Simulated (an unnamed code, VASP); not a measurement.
## Ga2TeAs2: VASP beside the unnamed code

INCAR

```
SYSTEM = Ga2TeAs2
ALGO = Normal ; EDIFF = 1E-6
ENCUT = 500 ; GGA = PE
GGA_COMPAT = .FALSE. ; ISIF = 2
ISMEAR = 0 ; LASPH = .TRUE.
LCHARG = .TRUE. ; LELF = .TRUE.
LREAL = .FALSE. ; LVHAR = .TRUE.
LWAVE = .FALSE. ; NBANDS = 29
NELM = 120 ; PREC = Accurate
SIGMA = 0.1
```

Contents of KPOINTS:

```
k-points
0
G
  4 4 4
  0 0 0
```

Contents of POSCAR:

```
Ga2TeAs2
1.0
    4.4428231400      0.0000000000      0.0000000000
    0.0000000000      4.4428231400      0.0000000000
    0.0000000000      0.0000000000      5.9698795200
Ga Te As
2 1 2
Direct
    0.5000000000      0.5000000000      0.7053193400
    0.5000000000      0.5000000000      0.2946806600
    0.0000000000      0.0000000000      0.0000000000
    0.5000000000      0.0000000000      0.5000000000
    0.0000000000      0.5000000000      0.5000000000
```

Input for the unnamed code:

```yaml
crystal:
  lattice:
    - [4.44282314, 0.0, 0.0]
    - [0.0, 4.44282314, 0.0]
    - [0.0, 0.0, 5.96987952]
  atoms:
    - { symbol: Ga, position: [0.5, 0.5, 0.70531934] }
    - { symbol: Ga, position: [0.5, 0.5, 0.29468066] }
    - { symbol: Te, position: [0.0, 0.0, 0.0] }
    - { symbol: As, position: [0.5, 0.0, 0.5] }
    - { symbol: As, position: [0.0, 0.5, 0.5] }
basis:
  ecutwfc: 420
kpoints:
  mp_grid: { grid: [4, 4, 4] }
hamiltonian:
  xc: pbe
scf:
  occupations: { method: gaussian, width: 0.1 }
  lower_state_search: "off"
output:
  forces: true
  stress: true
  eigenvalues: true
```

Change from the starting cell: species swapped into the BaP2Pd2 type (P4/mmm, No. 123).

Alike in both runs: task single point; functional PBE; k mesh 4 × 4 × 4; occupations gaussian, width 0.1 eV; no spin polarisation.

|  | VASP | unnamed code |
| --- | --- | --- |
| version | VASP 6.6.1 | unnamed code |
| potentials or method | VASP PAW PBE potentials, release 64 (Ga_d, Te, As), cutoff 500 eV | scalar-relativistic, plane waves, PAW |
| valence electrons in the cell | 42 | 72 |

The unnamed code gave:

| Quantity | Value |
| --- | --- |
| gap on the k mesh at the Fermi level (eV) | none |
| pressure (GPa) | 6.6 |
| traceless stress, the component that is largest in VASP (GPa) | 0.85 |
| rms of the force components (eV/Å) | 1.239 |

Which values does VASP return?

gap on the k mesh at the Fermi level (eV): none; pressure (GPa): 6.8; traceless stress, the component that is largest in VASP (GPa): 0.82; rms of the force components (eV/Å): 1.253.

Atom by atom the forces differ by 0.014 eV/Å (rms over components). A gap of «none» marks a metal or a gap that the smearing closes. With one functional, cell and mesh, what is left measures potentials, basis and numerics. VASP's potentials hold 42 valence electrons a cell and the unnamed code's 72, so a difference there can come from the potentials and not from the codes.

Neither program's run includes spin-orbit coupling.

How long it took:

- unnamed code: 5.8 s of wall time on 1 thread of an Intel Xeon Platinum 8375C (Ice Lake), started by `dft run input.yaml --threads 1 --pin off --max-ram 2560MiB --backend cpu --events-out ev --progress --plain --runs-dir out`.

Each run was timed once on a shared host, so it is rough. A time includes anything else that the run computed. The unnamed code was a development build.
